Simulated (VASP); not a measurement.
Input of a VASP 6.6.1 run:

Contents of INCAR:

```
PREC = Accurate ; ENCUT = 600
EDIFF = 1E-6 ; ISMEAR = 0
SIGMA = 0.02 ; LREAL = F
LASPH = T ; NELM = 120
ALGO = Normal ; ISIF = 2
LWAVE = F ; LCHARG = F
GGA = PE ; IVDW = 12
NBANDS = 16 ; GGA_COMPAT = F
```

Contents of KPOINTS:

```
Automatic mesh
0
Gamma
  8 8 8
```

File POSCAR:

```
CuI
1.0
    0.0000000000      2.9844250244      2.9844250244
    2.9844250244      0.0000000000      2.9844250244
    2.9844250244      2.9844250244      0.0000000000
Cu I
1 1
Direct
    0.0000000000      0.0000000000      0.0000000000
    0.2500000000      0.2500000000      0.2500000000
```

Potentials or basis: VASP PAW PBE potentials, release 64 (Cu, I).

Command:

```sh
$ cat potpaw_PBE.64/Cu/POTCAR potpaw_PBE.64/I/POTCAR > POTCAR
$ mpirun -np 1 vasp_std > vasp.out
```

Question: Estimate the pressure.

Answer: 0.1 GPa.

Question: Predict the band gap on the k mesh.

Answer: 1.27 eV.

Question: Predict the dispersion energy per atom.

Answer: -0.361 eV.

Caveat: spin-orbit coupling is left out, which moves the levels of the heavy elements.

Timing: the PBE+D3(BJ) single point behind this (2 atoms in its input) took 41 s on one MPI rank of Intel Xeon (Emerald Rapids). The host was shared, so the time is rough.
